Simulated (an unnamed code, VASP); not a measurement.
# Two plane-wave programs on Ta4O

```
CELL_PARAMETERS angstrom
3.25750 0.00000 0.00000
0.00000 3.25750 0.00000
0.00000 0.00000 7.40934
ATOMIC_POSITIONS crystal
Ta 0.00000 0.00000 0.00000
Ta 0.50000 0.50000 0.21684
Ta 0.50000 0.50000 0.78316
Ta 0.00000 0.00000 0.50000
O 0.50000 0.50000 0.50000
```

Alike in both runs: functional PBEsol; k mesh 8 × 8 × 4; occupations fermi-dirac, width 0.05 eV; no spin polarisation; Hubbard terms Ta d U = 6.0 eV.

|  | VASP | unnamed code |
| --- | --- | --- |
| version | VASP 6.6.1 | unnamed code |
| potentials or method | VASP PAW PBE potentials, release 64 (Ta_sv_GW, O) | unnamed-code PAW |
| plane-wave cutoff (eV) | 700 | 420 |
| valence electrons in the cell | 58 | 58 |
| task | single point | band structure |

|  | VASP | unnamed code | unnamed code less VASP |
| --- | --- | --- | --- |
| gap on the k mesh at the Fermi level (eV) | none | none | - |
| pressure (GPa) | 10.8 | -0.4 | -11.12 |
| traceless stress, the component that is largest in VASP (GPa) | -1.99 | -5.94 | -3.942 |
| rms of the force components (eV/Å) | 0.266 | 0.336 | +0.0709 |

VASP's potentials were made for PBE, not for PBEsol. The programs project onto different local orbitals, so the same U acts differently, and such runs can settle in different states. Atom by atom the forces differ by 0.071 eV/Å (rms over components). A gap of «none» marks a metal or a gap that the smearing closes.

Spin-orbit coupling is off throughout.

How long it took:

- unnamed code: 20 s of wall time on 2 threads of an Intel Xeon Platinum 8259CL (Skylake/Cascade Lake), started by `dft run input.yaml --threads 2 --pin off --max-ram 5632MiB --backend cpu --events-out ev --progress --plain --runs-dir out`.

Each run was timed once on a host shared with other jobs, which can slow it. A run may also have computed things that aren't shown. The unnamed code was a development build.
